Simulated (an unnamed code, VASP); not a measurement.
**LiC2: VASP beside the unnamed code**

```
Li C
1.0
    -2.13270    2.13270    3.43041
     2.13270   -2.13270    3.43041
     2.13270    2.13270   -3.43041
Li C
2 4
Direct
  0.00000 0.00000 0.00000
  0.75000 0.25000 0.50000
  0.37500 0.35220 0.47720
  0.64780 0.12500 0.02280
  0.87500 0.89780 0.52280
  0.10220 0.62500 0.97720
```

Alike in both runs: task relaxation of cell and atoms; functional PBE; k mesh 6 × 6 × 6; occupations gaussian, width 0.1 eV; no spin polarisation.

```csv
,VASP,unnamed code
version,VASP 6.6.1,unnamed code
potentials or method,"VASP PAW PBE potentials, release 64 (Li_sv, C), cutoff 600 eV","scalar-relativistic, plane waves, PAW"
valence electrons in the cell,22,22
```

```tsv
	VASP	unnamed code	unnamed code less VASP
gap on the k mesh at the Fermi level, each at its own relaxed structure (eV)	none	none	-
relaxed volume (Å³/atom)	6.52	6.55	+0.033
relaxed length of the cell vector where the two differ most in proportion (Å)	3.810	3.817	+0.0068
```

A gap of «none» marks a metal or a gap that the smearing closes.

Noted on VASP's run: the cutoff is under 1.25 times that of the potentials, so the pressure is a little rough; the volume moved by over 15 %.

How long it took:

- unnamed code: 47 s of wall time on 1 thread of an Arm Neoverse V1, started by `dft run input.yaml --threads 1 --pin off --max-ram 2560MiB --backend cpu --events-out ev --progress --plain --runs-dir out`.

Each time is that of a single run on a shared host, so it is rough. The unnamed code's time covers its whole relaxation, of 11 steps. The unnamed code was a development build.
